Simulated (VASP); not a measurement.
MnMo7S16:

```
CELL_PARAMETERS angstrom
6.33800 0.00000 0.00000
-3.16900 5.48887 0.00000
0.00000 0.00000 12.32400
ATOMIC_POSITIONS crystal
Mn 0.16667 0.33333 0.25000
Mo 0.16667 0.83333 0.25000
Mo 0.66667 0.33333 0.25000
Mo 0.66667 0.83333 0.25000
Mo 0.33333 0.16667 0.75000
Mo 0.33333 0.66667 0.75000
Mo 0.83333 0.16667 0.75000
Mo 0.83333 0.66667 0.75000
S 0.16667 0.33333 0.62300
S 0.16667 0.83333 0.62300
S 0.66667 0.33333 0.62300
S 0.66667 0.83333 0.62300
S 0.33333 0.16667 0.12300
S 0.33333 0.66667 0.12300
S 0.83333 0.16667 0.12300
S 0.83333 0.66667 0.12300
S 0.16667 0.33333 0.87700
S 0.16667 0.83333 0.87700
S 0.66667 0.33333 0.87700
S 0.66667 0.83333 0.87700
S 0.33333 0.16667 0.37700
S 0.33333 0.66667 0.37700
S 0.83333 0.16667 0.37700
S 0.83333 0.66667 0.37700
```

```yaml
Program: VASP 6.6.1
Task: relaxation of the atoms
Functional: PBEsol
Potentials_or_basis: VASP PAW PBE potentials, release 64 (Mn_pv, Mo_sv, S)
Cutoff: 520 eV
k_mesh: 3 × 3 × 2
Occupations: gaussian, width 0.05 eV
Spin: collinear spin, ferromagnetic start
Starting_moments: "[3.0, 0.0, 0.0, 0.0, 0.0, 0.0, 0.0, 0.0, 0.0, 0.0, 0.0, 0.0, 0.0, 0.0, 0.0, 0.0, 0.0, 0.0, 0.0, 0.0, 0.0, 0.0, 0.0, 0.0] μB"
Hubbard_terms: Mn d U = 3.5 eV
```

At the start: pressure -2.5 GPa; volume 17.86 Å³/atom.

Where does the relaxation end?

Over 6 steps the energy falls by 2.7 meV/atom at a fixed cell; space group P-6m2 (No. 187, to 0.1 Å) before and after; moment 1.22 μB per cell.

Step by step:
```csv
step,energy change (eV),largest force (eV/Å),pressure (GPa)
1,0.0000,0.3937,-2.53
2,-0.0611,0.1870,-1.08
3,-0.0617,0.1757,-0.93
4,-0.0647,0.0792,-0.79
5,-0.0647,0.0557,-0.81
6,-0.0654,0.0213,-0.85
```

Final structure:
```
CELL_PARAMETERS angstrom
6.33800 0.00000 0.00000
-3.16900 5.48887 0.00000
0.00000 0.00000 12.32400
ATOMIC_POSITIONS crystal
Mn 0.16667 0.33333 0.25000
Mo 0.16968 0.83484 0.25000
Mo 0.66516 0.33032 0.25000
Mo 0.66516 0.83484 0.25000
Mo 0.33339 0.16661 0.75000
Mo 0.33339 0.66678 0.75000
Mo 0.83322 0.16661 0.75000
Mo 0.83333 0.66667 0.75000
S 0.16667 0.33333 0.62437
S 0.16667 0.83334 0.62429
S 0.66666 0.33333 0.62429
S 0.66666 0.83334 0.62429
S 0.33507 0.16493 0.12407
S 0.33507 0.67014 0.12407
S 0.82986 0.16493 0.12407
S 0.83333 0.66667 0.12524
S 0.16667 0.33333 0.87563
S 0.16667 0.83334 0.87571
S 0.66666 0.33333 0.87571
S 0.66666 0.83334 0.87571
S 0.33507 0.16493 0.37593
S 0.33507 0.67014 0.37593
S 0.82986 0.16493 0.37593
S 0.83333 0.66667 0.37476
```

Caveat: the PAW data sets were made with another functional, which shifts forces and pressure a little; this functional lacks dispersion, which binds layers or chains, so the pressure and a relaxed spacing across them are unreliable; a cell with one magnetic atom can't hold antiferromagnetic order, which such compounds often take.

Cost: the PBEsol+U relaxation behind this (24 atoms in its input) took 7.7 min of wall time on one NVIDIA H100 GPU, with one MPI rank of Intel Xeon 8481C. The command was `mpirun -np 1 vasp_std > vasp.out`. The host was shared with other jobs.
